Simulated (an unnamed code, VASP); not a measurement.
HfO2 in VASP and in the unnamed code

POSCAR

```
HfO2
1.0
    3.2446263301      0.0000000000      0.0000000000
   -1.6223131651      2.8099288277      0.0000000000
    0.0000000000      0.0000000000      8.4530804290
Hf O
2 4
Direct
    0.3333333333      0.6666666667      0.6233509306
    0.6666666667      0.3333333333      0.1233509306
    0.6666666667      0.3333333333      0.7376886286
    0.3333333333      0.6666666667      0.2376886286
    0.0000000000      0.0000000000      0.0139624409
    0.0000000000      0.0000000000      0.5139624409
```

File INCAR.step1:

```
PREC = Accurate ; ENCUT = 520
ISMEAR = -1 ; SIGMA = 0.03
LREAL = F ; LASPH = T
NELM = 100 ; NBANDS = 31
GGA = PE ; ALGO = Normal
EDIFF = 1E-4 ; LWAVE = T
LCHARG = F
```

Contents of INCAR.step2:

```
PREC = Accurate ; ENCUT = 520
EDIFF = 1E-6 ; ISMEAR = -1
SIGMA = 0.03 ; LREAL = F
LASPH = T ; NELM = 100
ALGO = Normal ; ISIF = 2
LWAVE = F ; LCHARG = F
METAGGA = R2SCAN ; LMIXTAU = T
LUSE_VDW = T ; IVDW_NL = 2
BPARAM = 11.95 ; CPARAM = 0.0093
NBANDS = 31 ; ISTART = 1
```

The input KPOINTS:

```
regular mesh
0
Gamma
  12 12 4
```

Input for the unnamed code:

```yaml
crystal:
  lattice:
    - [3.2446263301, 0.0, 0.0]
    - [-1.6223131651, 2.8099288277, 0.0]
    - [0.0, 0.0, 8.453080429]
  atoms:
    - { symbol: Hf, position: [0.3333333333, 0.6666666667, 0.6233509306] }
    - { symbol: Hf, position: [0.6666666667, 0.3333333333, 0.1233509306] }
    - { symbol: O, position: [0.6666666667, 0.3333333333, 0.7376886286] }
    - { symbol: O, position: [0.3333333333, 0.6666666667, 0.2376886286] }
    - { symbol: O, position: [0.0, 0.0, 0.0139624409] }
    - { symbol: O, position: [0.0, 0.0, 0.5139624409] }
kpoints:
  mp_grid: { grid: [12, 12, 4] }
  band_path:
    path:
      - [0.0, 0.0, 0.0]
      - [0.5, 0.0, 0.0]
      - [0.3333333333, 0.3333333333, 0.0]
      - [0.0, 0.0, 0.5]
      - [0.5, 0.0, 0.5]
      - [0.3333333333, 0.3333333333, 0.5]
    npoints: 1
hamiltonian:
  xc: r2scan
  dispersion: rvv10
scf:
  occupations: { method: fermi_dirac, width: 0.03 }
  n_extra_bands: 5
output:
  forces: true
  stress: true
  eigenvalues: true
```

Alike in both runs: task single point; functional r2SCAN; dispersion rVV10; k mesh 12 × 12 × 4; occupations fermi-dirac, width 0.03 eV; no spin polarisation.

|  | VASP | unnamed code |
| --- | --- | --- |
| version | VASP 6.6.1 | unnamed code |
| potentials or method | VASP PAW PBE potentials, release 64 (Hf_pv, O) | plane waves, PAW |
| plane-wave cutoff (eV) | 520 | 500 |
| valence electrons in the cell | 44 | 76 |

```csv
,VASP,unnamed code,unnamed code less VASP
gap on the k mesh at the Fermi level (eV),4.88,4.85,-0.027
pressure (GPa),-2.7,0.0,+2.69
"traceless stress, the component that is largest in VASP (GPa)",0.99,0.01,-0.979
rms of the force components (eV/Å),0.094,0.000,-0.0941
```

VASP's potentials were made for PBE, not for r2SCAN. Atom by atom the forces differ by 0.094 eV/Å (rms over components). VASP's potentials hold 44 valence electrons a cell and the unnamed code's 76, so a difference there can come from the potentials and not from the codes.

Neither program's run includes spin-orbit coupling.

How long it took:

- unnamed code: 25 s of wall time on 2 threads of an Arm Neoverse V2, started by `dft run input.yaml --threads 2 --pin off --max-ram 2211MiB --backend cpu --events-out ev --progress --plain --runs-dir out`.

Each time is that of a single run on a host shared with other jobs, which can slow it. A time includes anything else that the run computed. The unnamed code was a development build. These times show the scale of the cost.
